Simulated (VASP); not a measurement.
MgSnN:

```xyz
6
Lattice="3.5445 0.0259 -0.0408 -1.7498 3.0940 0.0405 -0.1108 0.0629 9.5058" Properties=species:S:1:pos:R:3 pbc="T T T"
Mg    3.5569    0.1583    2.2593
Mg    0.0919   -0.0614    7.0157
Sn    1.6746    1.2530    0.0898
Sn    1.7339    1.0382    4.6421
N     1.7495    0.9678    2.1939
N     1.5800    1.0217    7.4678
```

```yaml
Program: VASP 6.6.1
Task: relaxation of cell and atoms
Functional: PBE
Potentials_or_basis: VASP PAW PBE potentials, release 64 (Mg, Sn_d, N)
Cutoff: 600 eV
k_mesh: 6 × 6 × 2
Occupations: gaussian, width 0.2 eV
Spin: no spin polarisation
```

At the start: pressure 4.0 GPa; volume 17.44 Å³/atom.

Where does the relaxation end?

Over 24 steps the energy falls by 215.0 meV/atom and the volume is 18.88 Å³/atom (+8.2 %); space group P1 (No. 1, to 0.1 Å) before, P3m1 (No. 156, to 0.1 Å).

The path:
```tsv
step	energy change (eV)	largest force (eV/Å)	pressure (GPa)	volume (Å³)
1	0.0000	2.4014	4.00	104.66
2	-0.6325	1.3021	-3.02	111.28
3	-0.6327	1.2803	-2.92	111.10
4	-0.9143	0.8667	-0.97	107.66
5	-0.9386	1.0295	0.09	106.42
6	-1.0352	0.7366	0.88	105.65
7	-1.0383	0.7446	1.13	105.49
8	-1.1056	0.4044	0.25	107.13
9	-1.1113	0.4683	0.02	107.74
10	-1.1598	0.4133	-0.54	108.59
11	-1.1703	0.5922	-0.85	109.18
12	-1.2059	0.4532	-0.30	108.82
13	-1.2355	0.3635	0.88	108.15
14	-1.2566	0.2635	0.48	109.15
15	-1.2619	0.3036	0.19	109.97
16	-1.2732	0.2239	-0.03	110.71
17	-1.2763	0.2262	-0.18	111.36
18	-1.2835	0.1542	0.35	111.54
19	-1.2838	0.1969	0.49	111.58
20	-1.2884	0.1113	0.10	112.58
21	-1.2884	0.1113	0.10	112.57
22	-1.2897	0.0729	0.00	112.97
23	-1.2899	0.0495	-0.06	113.22
24	-1.2903	0.0199	-0.02	113.25
```

Final structure:
```cif
data_structure
_symmetry_space_group_name_H-M 'P 1'
_symmetry_Int_Tables_number 1
_cell_length_a 3.4511
_cell_length_b 3.4485
_cell_length_c 10.9857
_cell_angle_alpha 90.254
_cell_angle_beta 89.503
_cell_angle_gamma 119.973
_cell_volume 113.25
loop_
_atom_site_label
_atom_site_type_symbol
_atom_site_fract_x
_atom_site_fract_y
_atom_site_fract_z
_atom_site_occupancy
Mg1 Mg 0.00344 0.99910 0.24229 1
Mg2 Mg 0.00161 0.00061 0.74056 1
Sn1 Sn 0.65996 0.32965 0.97310 1
Sn2 Sn 0.66592 0.33757 0.47437 1
N1 N 0.66890 0.33246 0.28552 1
N2 N 0.66685 0.33394 0.78415 1
```

Caveat: a cell axis changed by over 15 % at a fixed basis, so the end point is rough.

Time and hardware: the PBE cell relaxation behind this (6 atoms in its input) needed 46 min of wall time on one MPI rank of Intel Xeon 8259CL. The command was `mpirun -np 1 vasp_std > vasp.out`. The host was shared, so the time is rough.
